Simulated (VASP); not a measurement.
Write the native input for VASP 6.6.1 that does the following.

* Task: single point
* Functional: PBE
* Potentials or basis: VASP PAW PBE potentials, release 64 (Ir)
* Cutoff: 500 eV
* k mesh: 12 × 12 × 12
* Occupations: fermi-dirac, width 0.1 eV
* Spin: no spin polarisation
* Dipole correction: no
* Further INCAR settings: ALGO = Normal; EDIFF = 1e-06; NBANDS = 10

The structure of Ir lies in POSCAR:

```
Ir
1.0
    0.0000000000      1.9350000000      1.9350000000
    1.9350000000      0.0000000000      1.9350000000
    1.9350000000      1.9350000000      0.0000000000
Ir
1
Direct
    0.0000000000      0.0000000000      0.0000000000
```

One way to write it, as run:

INCAR

```
PREC = Accurate ; ENCUT = 500
EDIFF = 1E-6 ; ISMEAR = -1
SIGMA = 0.1 ; LREAL = F
LASPH = T ; NELM = 120
ALGO = Normal ; ISIF = 2
LWAVE = F ; LCHARG = F
GGA = PE ; NBANDS = 10
GGA_COMPAT = F
```

KPOINTS

```
regular mesh
0
Gamma
  12 12 12
```

Potentials or basis: VASP PAW PBE potentials, release 64 (Ir).

Run with:

```sh
$ cat potpaw_PBE.64/Ir/POTCAR > POTCAR
$ mpirun -np 1 vasp_std > vasp.out
```

It gave:

The pressure is 0.5 GPa. The band gap on the k mesh is zero (an odd number of electrons rules out a gap without spin polarisation).

Caveat: spin-orbit coupling is left out, which moves the levels of the heavy elements.

Run time: 7.3 s on 1 thread of Intel Xeon 8481C, on a shared host, peak memory 0.13 GiB.
